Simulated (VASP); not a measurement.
# VN2 (I4/mcm) in VASP: further runs, part 2 of 2

VASP 6.6.1. Earlier steps stand in the parts before.

## 3. Single point, PBEsol

The input, INCAR:

```
PREC = Accurate
ENCUT = 520
EDIFF = 1E-7
ISMEAR = 0
SIGMA = 0.15
LREAL = F
LASPH = T
NELM = 80
ALGO = Normal
ISIF = 2
LWAVE = F
LCHARG = F
GGA = PS
NBANDS = 32
```

The input, KPOINTS:

```
regular mesh
0
Gamma
  18 18 18
```

The input, POSCAR:

```
VN2
1.0
   -2.1595087327      2.1595087327      2.3893628497
    2.1595087327     -2.1595087327      2.3893628497
    2.1595087327      2.1595087327     -2.3893628497
V N
2 4
Direct
    0.2500000000      0.2500000000      0.0000000000
    0.7500000000      0.7500000000      0.0000000000
    0.1142608421      0.6142608421      0.7285216842
    0.6142608421      0.8857391579      0.5000000000
    0.8857391579      0.3857391579      0.2714783158
    0.3857391579      0.1142608421      0.5000000000
```

Potentials or basis: VASP PAW PBE potentials, release 64 (V_sv, N).

Started as:

```
cat potpaw_PBE.64/V_sv/POTCAR potpaw_PBE.64/N/POTCAR > POTCAR
mpirun -np 1 vasp_std > vasp.out
```

OUTCAR:

```text
PREC = Accurate
   ENCUT = 520
   EDIFF = 1E-7
   ISMEAR = 0
   LREAL = F
   LASPH = T
   NELM = 80
   ISIF = 2
   GGA = PS

 ion  position               nearest neighbor table
   1  0.250  0.250  0.000-   5 2.11   3 2.11   6 2.11   6 2.11   4 2.11   4 2.11   3 2.11   5 2.11
                             2 2.39   2 2.39
   2  0.750  0.750  0.000-   5 2.11   3 2.11   4 2.11   4 2.11   6 2.11   6 2.11   5 2.11   3 2.11
                             1 2.39   1 2.39
   3  0.114  0.614  0.729-   5 1.40   1 2.11   2 2.11   2 2.11   1 2.11
   4  0.614  0.886  0.500-   6 1.40   2 2.11   1 2.11   2 2.11   1 2.11
   5  0.886  0.386  0.271-   3 1.40   2 2.11   1 2.11   2 2.11   1 2.11
   6  0.386  0.114  0.500-   4 1.40   1 2.11   2 2.11   1 2.11   2 2.11

  LATTYP: Found a body centered tetragonal cell.
 ALAT       =     4.3190174654
 C/A-ratio  =     1.1064381512

  Lattice vectors:

 A1 = (  -2.1595087327,   2.1595087327,   2.3893628497)
 A2 = (   2.1595087327,  -2.1595087327,   2.3893628497)
 A3 = (   2.1595087327,   2.1595087327,  -2.3893628497)

Analysis of symmetry for initial positions (statically):
=====================================================================
 Subroutine PRICEL returns:
 Original cell was already a primitive cell.

 Routine SETGRP: Setting up the symmetry group for a
 body centered tetragonal supercell.

 Subroutine GETGRP returns: Found 16 space group operations
 (whereof  8 operations were pure point group operations)
 out of a pool of 16 trial point group operations.

The static configuration has the point symmetry C_4h.
 The point group associated with its full space group is D_4h.

Analysis of symmetry for dynamics (positions and initial velocities):
=====================================================================
 Subroutine PRICEL returns:
 Original cell was already a primitive cell.

 Routine SETGRP: Setting up the symmetry group for a
[... 137 lines left out ...]
  Fermi-wavevector in a.u.,A,eV,Ry     =   1.654411  3.126384 37.240181  2.737076
  Thomas-Fermi vector in A             =   2.742683
   LORBIT       =      0    0 simple, 1 ext, 2 COOP (PROOUT), +10 PAW based schemes
   GGA     = PS    functional components
   LHFCALC =     F    Hartree Fock is set to
   AEXX    =    0.0000 exact exchange contribution
   IVDW    =     0    specifies the selected vdW correction
   LEPSILON=     F    determine dielectric tensor
   LRPA    =     F    only Hartree local field effects (RPA)
 non-spin polarized calculation
 Gauss-broadening in eV      SIGMA  =   0.15
  energy-cutoff  :      520.00
  volume of cell :       44.57
 maximum number of plane-waves:      1220
 NGX is ok and might be reduce to    30

 number of electron      45.9999992 magnetization

 Free energy of the ion-electron system (eV)
  ---------------------------------------------------
  ext. energy  EPLUGINS =         0.00000000
  ---------------------------------------------------
  free energy    TOTEN  =       -56.90844831 eV

  energy without entropy =      -56.88880140  energy(sigma->0) =      -56.89862486

 E-fermi :  11.7948     XC(G=0): -14.0835

 val. band max:       11.7931520129   @ k =  -0.3333   0.3333   0.0556
 cond. band min:      11.7963471131   @ k =   0.5000   0.5000   0.1111
 fundamental gap:      0.0031951003
 Fermi energy:        11.7947866388

 k-point     1 :       0.0000    0.0000    0.0000
  band No.  band energies     occupation
      1     -53.5378      2.00000
      2     -53.2991      2.00000
      3     -27.9095      2.00000
      4     -27.5016      2.00000
      5     -27.5016      2.00000
      6     -27.4545      2.00000
[... 829 lines left out ...]
     31      14.7503      0.00000
     32      15.9190      0.00000

 [... further k-points ...]

------------------------ aborting loop because EDIFF is reached ----------------------------------------

  FORCE on cell =-STRESS in cart. coord.  units (eV):
  Direction    XX          YY          ZZ          XY          YZ          ZX
  --------------------------------------------------------------------------------------
  -------------------------------------------------------------------------------------
  Total       -2.3292186     -2.3292186      4.4200214      0.0000000      0.0000000      0.0000000
  in kB      -83.7276323    -83.7276323    158.8850121      0.0000000      0.0000000      0.0000000
  external PRESSURE =      -2.8567509 kB  Pullay stress =       0.0000000 kB

 VOLUME and BASIS-vectors are now :
 -----------------------------------------------------------------------------
  energy-cutoff  :      520.00
  volume of cell :       44.57
      direct lattice vectors                 reciprocal lattice vectors
    -2.159508733  2.159508733  2.389362850     0.000000000  0.231534141  0.209260808
     2.159508733 -2.159508733  2.389362850     0.231534141  0.000000000  0.209260808
     2.159508733  2.159508733 -2.389362850     0.231534141  0.231534141  0.000000000

 POSITION                                       TOTAL-FORCE (eV/Angst)
 -----------------------------------------------------------------------------------
      0.00000      0.00000      1.19468         0.000000     -0.000000      0.000000
      0.00000      0.00000      3.58404         0.000000     -0.000000      0.000000
      2.65300      0.49349      0.00000        -0.050704     -0.050704     -0.000000
      1.66601      0.49349      2.38936         0.050704     -0.050704      0.000000
     -0.49349      1.66601      2.38936         0.050704      0.050704      0.000000
      0.49349      1.66601      0.00000        -0.050704      0.050704      0.000000
 -----------------------------------------------------------------------------------
    total drift:                                0.000000     -0.000000      0.000000

  FREE ENERGIE OF THE ION-ELECTRON SYSTEM (eV)
  ---------------------------------------------------
  free  energy   TOTEN  =       -56.9084483117 eV

  energy  without entropy=      -56.8888014010  energy(sigma->0) =      -56.89862486
```

OSZICAR:

```text
N       E                     dE             d eps       ncg     rms          rms(c)
DAV:   1     0.571328554087E+03    0.57133E+03   -0.26252E+04 30808   0.164E+03
DAV:   2    -0.264496948427E+02   -0.59778E+03   -0.55555E+03 34432   0.516E+02
DAV:   3    -0.674363870606E+02   -0.40987E+02   -0.39970E+02 33400   0.143E+02
DAV:   4    -0.683357280220E+02   -0.89934E+00   -0.89110E+00 40648   0.199E+01
DAV:   5    -0.683496932702E+02   -0.13965E-01   -0.13954E-01 34088   0.227E+00    0.456E+01
DAV:   6    -0.630628242407E+02    0.52869E+01   -0.74607E+01 37440   0.756E+01    0.239E+01
DAV:   7    -0.578890466516E+02    0.51738E+01   -0.31175E+01 34744   0.617E+01    0.188E+01
DAV:   8    -0.568954485225E+02    0.99360E+00   -0.35224E+00 32168   0.185E+01    0.233E+00
DAV:   9    -0.569131522990E+02   -0.17704E-01   -0.19352E-01 37080   0.278E+00    0.902E-01
DAV:  10    -0.569092367352E+02    0.39156E-02   -0.90688E-03 31928   0.944E-01    0.334E-01
DAV:  11    -0.569084832118E+02    0.75352E-03   -0.22638E-03 37072   0.463E-01    0.968E-02
DAV:  12    -0.569084534670E+02    0.29745E-04   -0.31184E-04 34032   0.121E-01    0.177E-02
DAV:  13    -0.569084488383E+02    0.46287E-05   -0.38987E-05 32120   0.495E-02    0.124E-02
DAV:  14    -0.569084484079E+02    0.43041E-06   -0.26413E-06 32984   0.156E-02    0.429E-03
DAV:  15    -0.569084483117E+02    0.96160E-07   -0.75971E-07 30272   0.655E-03
   1 F= -.56908448E+02 E0= -.56898625E+02  d E =-.196469E-01
```

It took 14 min on 1 thread of Intel Xeon 8259CL, shared host; peak memory 0.59 GiB.

What came out:

| Quantity | Value |
| --- | --- |
| Free energy | -56.9084 eV |
| Pressure | -0.3 GPa |
| Largest force | 0.072 eV/Å |
| Band gap on the k mesh | zero (bands 23 and 24 overlap by 0.46 eV) |

Forces on the atoms (eV/Å):
```
V    0.000  0.000  0.000
V    0.000  0.000  0.000
N   -0.051 -0.051  0.000
N    0.051 -0.051  0.000
N    0.051  0.051  0.000
N   -0.051  0.051  0.000
```

Stress tensor (GPa, compression positive):
```
-8.37  0.00  0.00
 0.00 -8.37  0.00
 0.00  0.00 15.89
```

Levels at points of the mesh, in eV from the Fermi level:
```tsv
k point	band 19	band 20	band 21	band 22	band 23	band 24	band 25	band 26	band 27	band 28
(0.00, 0.00, 0.00)	-3.14	-3.10	-3.05	-2.66	-2.66	0.80	1.17	1.17	1.65	2.22
(0.50, 0.00, 0.00)	-3.54	-3.54	-3.17	-3.17	0.17	0.17	0.79	0.79	1.28	1.28
(0.50, 0.50, 0.00)	-5.14	-4.12	-2.86	-2.84	-1.52	-0.08	1.09	1.16	2.14	2.16
(0.50, 0.50, 0.50)	-4.56	-1.83	-1.83	-0.61	-0.45	0.05	0.14	0.28	1.90	1.90
```

Caveat: the stress differs along the axes, from -8 to 16 GPa; the PAW data sets were made with another functional, which shifts forces and pressure a little; the run has no spin polarisation.

## 4. Single point, PBEsol

The input, INCAR:

```
  PREC = Accurate
  ENCUT = 520
  EDIFF = 1E-6
  ISMEAR = 0
  SIGMA = 0.15
  LREAL = False
  LASPH = True
  NELM = 100
  ALGO = Normal
  ISIF = 2
  LWAVE = False
  LCHARG = True
  GGA = PS
  LELF = True
  LVHAR = True
  NBANDS = 32
```

The input, KPOINTS:

```
Automatic mesh
0
Gamma
  18 18 18
```

POSCAR: that of step 3 with these lines changed.

```diff
@@ -2,5 +2,5 @@
 1.0
-   -2.1595087327      2.1595087327      2.3893628497
-    2.1595087327     -2.1595087327      2.3893628497
-    2.1595087327      2.1595087327     -2.3893628497
+   -2.0959565530      2.0959565530      2.5364568835
+    2.0959565530     -2.0959565530      2.5364568835
+    2.0959565530      2.0959565530     -2.5364568835
 V N
```

Potentials or basis: VASP PAW PBE potentials, release 64 (V_sv, N).

Started as:

```
cat potpaw_PBE.64/V_sv/POTCAR potpaw_PBE.64/N/POTCAR > POTCAR
mpirun -np 1 vasp_std > vasp.out
```

OUTCAR:

```text
PREC = Accurate
   ENCUT = 520
   EDIFF = 1E-6
   ISMEAR = 0
   LREAL = False
   LASPH = True
   NELM = 100
   ISIF = 2
   GGA = PS

 ion  position               nearest neighbor table
   1  0.250  0.250  0.000-   5 2.11   3 2.11   6 2.11   6 2.11   4 2.11   4 2.11   3 2.11   5 2.11
                             2 2.54   2 2.54
   2  0.750  0.750  0.000-   5 2.11   3 2.11   4 2.11   4 2.11   6 2.11   6 2.11   5 2.11   3 2.11
                             1 2.54   1 2.54
   3  0.114  0.614  0.729-   5 1.35   1 2.11   2 2.11   2 2.11   1 2.11
   4  0.614  0.886  0.500-   6 1.35   2 2.11   1 2.11   2 2.11   1 2.11
[... 1053 lines left out ...]
  Total        2.9226438      2.9226438     -3.3452480      0.0000000      0.0000000      0.0000000
  in kB      105.0592852    105.0592852   -120.2504947      0.0000000      0.0000000      0.0000000
  external PRESSURE =      29.9560252 kB  Pullay stress =       0.0000000 kB

 VOLUME and BASIS-vectors are now :
 -----------------------------------------------------------------------------
  energy-cutoff  :      520.00
  volume of cell :       44.57
      direct lattice vectors                 reciprocal lattice vectors
    -2.095956553  2.095956553  2.536456884     0.000000000  0.238554563  0.197125369
     2.095956553 -2.095956553  2.536456884     0.238554563  0.000000000  0.197125369
     2.095956553  2.095956553 -2.536456884     0.238554563  0.238554563  0.000000000

 POSITION                                       TOTAL-FORCE (eV/Angst)
 -----------------------------------------------------------------------------------
      0.00000      0.00000      1.26823         0.000000     -0.000000     -0.000000
      0.00000      0.00000      3.80469         0.000000     -0.000000     -0.000000
      2.57493      0.47897      0.00000         0.223287      0.223287      0.000000
      1.61699      0.47897      2.53646        -0.223287      0.223287     -0.000000
     -0.47897      1.61699      2.53646        -0.223287     -0.223287     -0.000000
      0.47897      1.61699      0.00000         0.223287     -0.223287     -0.000000
 -----------------------------------------------------------------------------------
    total drift:                                0.000000     -0.000000      0.000000

  FREE ENERGIE OF THE ION-ELECTRON SYSTEM (eV)
  ---------------------------------------------------
  free  energy   TOTEN  =       -56.8902057707 eV

  energy  without entropy=      -56.8621271981  energy(sigma->0) =      -56.87616648
```

stdout:

```text
POSCAR found type information on POSCAR V N
 POSCAR found :  2 types and       6 ions
 scaLAPACK will be used
 -----------------------------------------------------------------------------
|                                                                             |
|                                                                             |
|     You enforced a specific xc type in the INCAR file but a different       |
|     I HOPE YOU KNOW WHAT YOU ARE DOING!                                     |
|                                                                             |
 -----------------------------------------------------------------------------

 LDA part: xc-table for (Slater+PW92), standard interpolation
 POSCAR, INCAR and KPOINTS ok, starting setup
 FFT: planning ... GRIDC
 FFT: planning ... GRID_SOFT
 FFT: planning ... GRID
 WAVECAR not read
 entering main loop
```

Run time: 14 min. Hardware: 1 thread of Intel Xeon 8259CL, shared host; peak memory 0.59 GiB.

Results:

| Property | Result |
| --- | --- |
| Free energy | -56.8902 eV |
| Pressure | 3.0 GPa |
| Largest force | 0.316 eV/Å |
| Band gap on the k mesh | zero (bands 23 and 24 overlap by 0.46 eV) |

Forces in eV/Å, atoms in the order of the input:
```
V    0.000  0.000  0.000
V    0.000  0.000  0.000
N    0.223  0.223  0.000
N   -0.223  0.223  0.000
N   -0.223 -0.223  0.000
N    0.223 -0.223  0.000
```

Stress tensor (GPa, compression positive):
```
 10.51   0.00   0.00
  0.00  10.51   0.00
  0.00   0.00 -12.03
```

Levels at points of the mesh, in eV from the Fermi level:
```tsv
k point	band 20	band 21	band 22	band 23	band 24	band 25	band 26	band 27
(0.00, 0.00, 0.00)	-3.05	-2.69	-2.69	-2.40	0.79	0.79	0.90	1.20
(0.50, 0.00, 0.00)	-3.43	-3.38	-3.38	0.22	0.22	0.80	0.80	0.96
(0.50, 0.50, 0.00)	-4.93	-2.88	-2.63	-1.22	0.22	0.65	1.25	1.85
(0.50, 0.50, 0.50)	-2.54	-2.54	-0.61	-0.23	0.01	0.10	0.30	1.97
```

Caveat: the stress differs along the axes, from -12 to 11 GPa; the PAW data sets were made with another functional, which shifts forces and pressure a little; the run has no spin polarisation.

## 5. Summary

```tsv
cell	gap on the mesh (eV)	pressure (GPa)	largest force (eV/Å)
a = 3.920 Å, angles 116.5, 116.5, 96.2°, 6 atoms	none	5.9	0.64
a = 3.878 Å, angles 112.3, 112.3, 103.9°, 6 atoms	none	-0.3	0.07
a = 3.901 Å, angles 115.0, 115.0, 98.9°, 6 atoms	none	3.0	0.32
```

Alike in all rows: task single point; level PBEsol; potentials or basis VASP PAW PBE potentials, release 64 (V_sv, N); no spin polarisation; k mesh 18 × 18 × 18; cutoff (eV) 520; smearing gaussian 0.15 eV.

Caveats: the PAW data sets were made with another functional, which shifts forces and pressure a little; the run has no spin polarisation; the stress differs along the axes, from -25 to 21 GPa (at least some runs); the stress differs along the axes, from -8 to 16 GPa (at least some runs); the stress differs along the axes, from -12 to 11 GPa (at least some runs).

Absolute energies hang on the potentials; compare differences alone.
